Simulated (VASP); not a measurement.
# PbI2 in VASP: a series of runs, part 2 of 2

VASP 6.6.1. The steps go on from the part before.

## 3. Single point, PBEsol (last atom moved by 0.04 Å along z, cell strained by +1.5% along z)

Contents of INCAR:

```
ALGO = Normal ; EDIFF = 1E-6
EFERMI = MIDGAP ; ENCUT = 310
GGA = PS ; GGA_COMPAT = F
ISIF = 2 ; ISMEAR = 0
LASPH = T ; LCHARG = F
LREAL = F ; LWAVE = F
NELM = 120 ; PREC = Accurate
SIGMA = 0.03
```

Contents of KPOINTS:

```
Automatic mesh
0
Gamma
  6 6 3
  0 0 0
```

Contents of POSCAR:

```
PbI2
1.0
    4.5550000000      0.0000000000      0.0000000000
   -2.2775000000      3.9447457142      0.0000000000
    0.0000000000      0.0000000000      7.0816550000
Pb I
1 2
Direct
    0.0000000000      0.0000000000      0.0000000000
    0.6666666700      0.3333333300      0.7350000000
    0.3333333300      0.6666666700      0.2707331200
```

Potentials or basis: VASP PAW PBE potentials, release 64 (Pb_d, I).

Command:

```sh
cat potpaw_PBE.64/Pb_d/POTCAR potpaw_PBE.64/I/POTCAR > POTCAR
mpirun -np 1 vasp_std > vasp.out
```

OUTCAR:

```text
EDIFF = 1E-6
   EFERMI = MIDGAP
   ENCUT = 310
   GGA = PS
   ISIF = 2
   ISMEAR = 0
   LASPH = T
   LREAL = F
   NELM = 120
   PREC = Accurate

 Found     17 irreducible k-points:

 Following reciprocal coordinates:
            Coordinates               Weight
  0.000000  0.000000  0.000000      1.000000
  0.166667  0.000000  0.000000      6.000000
  0.333333 -0.000000  0.000000      6.000000
  0.500000 -0.000000  0.000000      3.000000
  0.166667  0.166667  0.000000      6.000000
  0.333333  0.166667  0.000000     12.000000
   k-points           NKPTS =     17   k-points in BZ     NKDIM =     17   number of bands    NBANDS=     18
   number of dos      NEDOS =    301   number of ions     NIONS =      3
   total plane-waves  NPLWV =  32928
   dimension x,y,z NGX =    28 NGY =   28 NGZ =   42
   dimension x,y,z NGXF=    56 NGYF=   56 NGZF=   84
   ions per type =               1   2
   NGX,Y,Z   is equivalent  to a cutoff of  10.22, 10.22,  9.86 a.u.
   NGXF,Y,Z  is equivalent  to a cutoff of  20.44, 20.44, 19.72 a.u.
 SYSTEM =  unknown system
   PREC   = accura    normal or accurate (medium, high low for compatibility)
   ISTART =      0    job   : 0-new  1-cont  2-samecut
   ICHARG =      2    charge: 1-file 2-atom 10-const
   ISPIN  =      1    spin polarized calculation?
   LNONCOLLINEAR =      F non collinear calculations
   LSORBIT =      F    spin-orbit coupling
   LASPH  =      T    aspherical Exc in radial PAW
   ENCUT  =  310.0 eV  22.78 Ry    4.77 a.u.   6.54  6.54 10.17*2*pi/ulx,y,z
   NELM   =    120;   NELMIN=  2; NELMDL= -5     # of ELM steps
   EDIFF  = 0.1E-05   stopping-criterion for ELM
   LREAL  =      F    real-space projection
   EDIFFG = 0.1E-04   stopping-criterion for IOM
   NSW    =      0    number of steps for IOM
   IBRION =     -1    ionic relax: 0-MD 1-quasi-New 2-CG
   NFREE  =      0    steps in history (QN), initial steepest desc. (CG)
   ISIF   =      2    stress and relaxation
   ISYM   =      2    0-nonsym 1-usesym 2-fastsym
   POTIM  = 0.5000    time-step for ionic-motion
   TEBEG  =    0.0;   TEEND  =   0.0 temperature during run

   SCALEE = 1.0000    scale energy and forces
   PSTRESS=    0.0 pullay stress
   NELECT =      28.0000    total number of electrons
   NUPDOWN=      -1.0000    fix difference up-down
   EMIN   =  10.00;   EMAX   =-10.00  energy-range for DOS
   EFERMI =   0.00;   METHOD = MIDGAP
   ISMEAR =     0;   SIGMA  =   0.03  broadening in eV -4-tet -1-fermi 0-gaus
   EFERMI_NEDOS =   21; number of points for ismear=-14 and -15
   IALGO  =     38    algorithm
   IMIX   =      4    mixing-type and parameters
     AMIX     =   0.40;   BMIX     =  1.00
     AMIX_MAG =   1.60;   BMIX_MAG =  1.00
  volume/ion in A,a.u.               =      42.42       286.23
  Fermi-wavevector in a.u.,A,eV,Ry     =   0.988356  1.867722 13.290821  0.976848
  Thomas-Fermi vector in A             =   2.119877
   LORBIT       =      0    0 simple, 1 ext, 2 COOP (PROOUT), +10 PAW based schemes
   GGA     = PS    functional components
   LHFCALC =     F    Hartree Fock is set to
   AEXX    =    0.0000 exact exchange contribution
   IVDW    =     0    specifies the selected vdW correction
   LEPSILON=     F    determine dielectric tensor
   LRPA    =     F    only Hartree local field effects (RPA)

   CSHIFT  =0.1000    complex shift for real part using Kramers Kronig

   OMEGAMAX=  -1.0    maximum frequency
 non-spin polarized calculation
 Gauss-broadening in eV      SIGMA  =   0.03
  energy-cutoff  :      310.00
  volume of cell :      127.25
 maximum number of plane-waves:      1604
 NGX is ok and might be reduce to    28
   NGX = 13   NGY = 13   NGZ = 21

 number of electron      28.0000002 magnetization

 Free energy of the ion-electron system (eV)
  ---------------------------------------------------
  ext. energy  EPLUGINS =         0.00000000
  ---------------------------------------------------
  free energy    TOTEN  =        -9.33178022 eV

  energy without entropy =       -9.33178022  energy(sigma->0) =       -9.33178022

 E-fermi :   3.4876     XC(G=0):  -8.2603

 val. band max:        2.3285753644   @ k =   0.1667   0.0000   0.3333
 cond. band min:       4.6466040481   @ k =   0.0000   0.0000   0.3333
 fundamental gap:      2.3180286837
 Fermi energy:         3.4875897063

 k-point     1 :       0.0000    0.0000    0.0000
  band No.  band energies     occupation
      1     -13.6364      2.00000
      2     -13.6364      2.00000
      3     -13.6211      2.00000
      4     -13.6145      2.00000
      5     -13.6145      2.00000
      6      -9.7497      2.00000
      7      -9.0418      2.00000
      8      -4.5703      2.00000
      9       1.2541      2.00000
     10       1.4531      2.00000
     11       1.4531      2.00000
     12       1.5768      2.00000
     13       1.5768      2.00000
     14       1.6596      2.00000
     15       4.8575      0.00000
     16       5.7273      0.00000
     17       5.7273      0.00000
     18       8.6461      0.00000

 k-point     2 :       0.1667    0.0000    0.0000
  band No.  band energies     occupation
      1     -13.6455      2.00000
      2     -13.6330      2.00000
      3     -13.6191      2.00000
      4     -13.6163      2.00000
      5     -13.6137      2.00000
      6      -9.6290      2.00000
      7      -8.9872      2.00000
      8      -4.6328      2.00000
      9       0.2511      2.00000
     10       0.8502      2.00000
     11       1.0375      2.00000
     12       1.7364      2.00000
     13       1.7760      2.00000
     14       2.1851      2.00000
     15       5.1762      0.00000
     16       5.5917      0.00000
     17       5.8702      0.00000
     18       8.6994      0.00000

 k-point     3 :       0.3333   -0.0000    0.0000
  band No.  band energies     occupation
      1     -13.6648      2.00000
      2     -13.6290      2.00000
      3     -13.6223      2.00000
      4     -13.6094      2.00000
      5     -13.6080      2.00000
      6      -9.3349      2.00000
      7      -8.9012      2.00000
      8      -4.8409      2.00000
      9      -0.3590      2.00000
     10       0.1474      2.00000
     11       0.5939      2.00000
     12       1.3426      2.00000
     13       1.7168      2.00000
     14       2.0864      2.00000
     15       5.1828      0.00000
     16       5.9937      0.00000
     17       6.4625      0.00000
     18       7.7383      0.00000

 k-point     4 :       0.5000   -0.0000    0.0000
  band No.  band energies     occupation
      1     -13.6750      2.00000
      2     -13.6283      2.00000
      3     -13.6243      2.00000
      4     -13.6056      2.00000
      5     -13.6035      2.00000
      6      -9.1235      2.00000
      7      -8.9045      2.00000
      8      -4.9923      2.00000
      9      -0.4983      2.00000
     10       0.0189      2.00000
     11       0.4197      2.00000
     12       0.8121      2.00000
     13       1.6794      2.00000
     14       2.0337      2.00000
     15       5.1656      0.00000
     16       5.9933      0.00000
     17       6.9282      0.00000
     18       7.3781      0.00000

 k-point     5 :       0.1667    0.1667    0.0000
  band No.  band energies     occupation
      1     -13.6564      2.00000
      2     -13.6331      2.00000
      3     -13.6187      2.00000
      4     -13.6157      2.00000
      5     -13.6082      2.00000
      6      -9.4192      2.00000
      7      -8.9159      2.00000
      8      -4.7763      2.00000
      9      -0.1251      2.00000
     10       0.0546      2.00000
     11       1.0640      2.00000
     12       1.1638      2.00000
     13       1.6956      2.00000
     14       2.1189      2.00000
     15       5.5950      0.00000
     16       5.8850      0.00000
     17       6.1395      0.00000
     18       8.4647      0.00000

 k-point     6 :       0.3333    0.1667    0.0000
  band No.  band energies     occupation
      1     -13.6664      2.00000
      2     -13.6358      2.00000
      3     -13.6201      2.00000
      4     -13.6096      2.00000
      5     -13.6047      2.00000
      6      -9.1386      2.00000
      7      -8.8881      2.00000
      8      -4.9887      2.00000
      9      -0.3478      2.00000
     10      -0.0011      2.00000
     11       0.3615      2.00000
     12       0.9573      2.00000
     13       1.2407      2.00000
     14       1.9079      2.00000
     15       5.8635      0.00000
     16       6.2025      0.00000
     17       6.7476      0.00000
     18       7.9585      0.00000

 [... further k-points ...]

------------------------ aborting loop because EDIFF is reached ----------------------------------------

  FORCE on cell =-STRESS in cart. coord.  units (eV):
  Direction    XX          YY          ZZ          XY          YZ          ZX
  --------------------------------------------------------------------------------------
  -------------------------------------------------------------------------------------
  Total       -0.5644359     -0.5644359     -0.6741401      0.0000000     -0.0000000      0.0000000
  in kB       -7.1069472     -7.1069472     -8.4882585      0.0000000     -0.0000000      0.0000000
  external PRESSURE =      -7.5673843 kB  Pullay stress =       0.0000000 kB

 VOLUME and BASIS-vectors are now :
 -----------------------------------------------------------------------------
  energy-cutoff  :      310.00
  volume of cell :      127.25
      direct lattice vectors                 reciprocal lattice vectors
     4.555000000  0.000000000  0.000000000     0.219538968  0.126750882  0.000000000
    -2.277500000  3.944745714  0.000000000     0.000000000  0.253501765  0.000000000
     0.000000000  0.000000000  7.081655000     0.000000000  0.000000000  0.141209929

 POSITION                                       TOTAL-FORCE (eV/Angst)
 -----------------------------------------------------------------------------------
      0.00000      0.00000      0.00000        -0.000000      0.000000      0.102949
      2.27750      1.31492      5.20502         0.000000     -0.000000      0.098799
     -0.00000      2.62983      1.91724        -0.000000      0.000000     -0.201748
 -----------------------------------------------------------------------------------
    total drift:                                0.000000     -0.000000     -0.000313

  FREE ENERGIE OF THE ION-ELECTRON SYSTEM (eV)
  ---------------------------------------------------
  free  energy   TOTEN  =        -9.3317802222 eV

  energy  without entropy=       -9.3317802222  energy(sigma->0) =       -9.33178022
```

OSZICAR:

```text
N       E                     dE             d eps       ncg     rms          rms(c)
DAV:   1     0.194127051009E+03    0.19413E+03   -0.89880E+03   612   0.910E+02
DAV:   2     0.610983887066E+01   -0.18802E+03   -0.18394E+03   764   0.287E+02
DAV:   3    -0.910951244533E+01   -0.15219E+02   -0.15163E+02   758   0.877E+01
DAV:   4    -0.950580583494E+01   -0.39629E+00   -0.39592E+00   844   0.185E+01
DAV:   5    -0.951067917405E+01   -0.48733E-02   -0.48731E-02   754   0.173E+00    0.360E+00
DAV:   6    -0.933911531398E+01    0.17156E+00   -0.43634E-01   768   0.473E+00    0.236E+00
DAV:   7    -0.933138411727E+01    0.77312E-02   -0.16061E-01   736   0.213E+00    0.957E-01
DAV:   8    -0.933169295457E+01   -0.30884E-03   -0.21316E-02   642   0.135E+00    0.218E-01
DAV:   9    -0.933171060048E+01   -0.17646E-04   -0.25746E-03   662   0.402E-01    0.933E-02
DAV:  10    -0.933177307571E+01   -0.62475E-04   -0.28463E-04   648   0.139E-01    0.246E-02
DAV:  11    -0.933178028739E+01   -0.72117E-05   -0.33020E-05   730   0.348E-02    0.129E-02
DAV:  12    -0.933178022221E+01    0.65183E-07   -0.76199E-06   676   0.181E-02
   1 F= -.93317802E+01 E0= -.93317802E+01  d E =0.000000E+00
```

It took 8.5 s on 1 thread of Intel Xeon 6975P-C (Granite Rapids), shared host; peak memory 0.17 GiB.

What came out:

```yaml
Free_energy: -9.3318 eV
Pressure: -0.8 GPa
Largest_force: 0.202 eV/Å
Band_gap_on_the_k_mesh: 2.32 eV (least direct gap 2.35 eV)
```

Forces in eV/Å, atoms in the order of the input:
```
Pb   0.000  0.000  0.103
I    0.000  0.000  0.099
I    0.000  0.000 -0.202
```

Levels at points of the mesh, in eV from the valence-band top:
```tsv
k point	band 11	band 12	band 13	band 14	band 15	band 16	band 17	band 18
(0.00, 0.00, 0.00)	-0.88	-0.75	-0.75	-0.67	2.53	3.40	3.40	6.32
(0.50, 0.00, 0.00)	-1.91	-1.52	-0.65	-0.29	2.84	3.66	4.60	5.05
```

Caveat: the cell differs from its parent crystal (last atom moved by 0.04 Å along z, cell strained by +1.5% along z); the PAW data sets were made with another functional, which shifts forces and pressure a little; spin-orbit coupling is left out, which moves the levels of the heavy elements; an odd mesh through Γ misses points on the zone boundary, where band edges can lie; this functional lacks dispersion, which binds the layers, so the pressure and a relaxed spacing across them are unreliable.

## 4. Single point, PBEsol (last atom moved by 0.04 Å along z, cell strained by +1.5% along z)

INCAR: that of step 3 with these lines changed.

```diff
@@ -1,3 +1,3 @@
 ALGO = Normal ; EDIFF = 1E-6
-EFERMI = MIDGAP ; ENCUT = 310
+EFERMI = MIDGAP ; ENCUT = 620
 GGA = PS ; GGA_COMPAT = F
```

Contents of KPOINTS:

```
Automatic mesh
0
Gamma
  11 11 6
  0 0 0
```

POSCAR is that of step 3.

Command:

```sh
cat potpaw_PBE.64/Pb_d/POTCAR potpaw_PBE.64/I/POTCAR > POTCAR
mpirun -np 1 vasp_std > vasp.out
```

Run time: 92 s. Hardware: 1 thread of Intel Xeon 6975P-C (Granite Rapids), shared host; peak memory 0.45 GiB.

It converged, with:

- Free energy: -9.3309 eV
- Pressure: -0.6 GPa
- Largest force: 0.204 eV/Å
- Band gap on the k mesh: 2.14 eV

Forces in eV/Å, atoms in the order of the input:
```
Pb   0.000  0.000  0.103
I    0.000  0.000  0.101
I    0.000  0.000 -0.204
```

Stress tensor (GPa, compression positive):
```
-0.53  0.00  0.00
 0.00 -0.53  0.00
 0.00  0.00 -0.66
```

Levels at points of the mesh, in eV from the valence-band top:
```tsv
k point	band 12	band 13	band 14	band 15	band 16	band 17
(0.00, 0.00, 0.00)	-0.86	-0.86	-0.78	2.42	3.29	3.29
(0.00, 0.00, 0.50)	-0.70	-0.70	0.00	2.14	3.12	3.12
```

Caveat: the cell differs from its parent crystal (last atom moved by 0.04 Å along z, cell strained by +1.5% along z); the PAW data sets were made with another functional, which shifts forces and pressure a little; spin-orbit coupling is left out, which moves the levels of the heavy elements; an odd mesh through Γ misses points on the zone boundary, where band edges can lie; this functional lacks dispersion, which binds the layers, so the pressure and a relaxed spacing across them are unreliable.

## 5. Overview

| cell | k mesh | cutoff (eV) | smearing | dipole correction | tolerance level | purpose | gap on the mesh (eV) | pressure (GPa) | largest force (eV/Å) |
| --- | --- | --- | --- | --- | --- | --- | --- | --- | --- |
| a = 4.555, b = 4.555, c = 6.977 Å, angles 90.0, 90.0, 120.0°, 3 atoms, atomic positions A | 7 × 7 × 4 | 500 | fermi-dirac 0.05 eV | no | - | - | 2.12 | 0.0 | 0.01 |
| a = 4.555, b = 4.555, c = 7.082 Å, angles 90.0, 90.0, 120.0°, 3 atoms, atomic positions B | 6 × 6 × 3 | 310 | gaussian 0.03 eV | - | standard | stress | 2.32 | -0.8 | 0.20 |
| a = 4.555, b = 4.555, c = 7.082 Å, angles 90.0, 90.0, 120.0°, 3 atoms, atomic positions B | 11 × 11 × 6 | 620 | gaussian 0.03 eV | - | standard | stress | 2.14 | -0.6 | 0.20 |

Alike in all rows: task single point; level PBEsol; potentials or basis VASP PAW PBE potentials, release 64 (Pb_d, I); no spin polarisation.

Caveats: the PAW data sets were made with another functional, which shifts forces and pressure a little; spin-orbit coupling is left out, which moves the levels of the heavy elements; an odd mesh through Γ misses points on the zone boundary, where band edges can lie; this functional lacks dispersion, which binds the layers, so the pressure and a relaxed spacing across them are unreliable.

Total energies depend on the potentials used, so only differences within one code and one set of settings carry meaning.
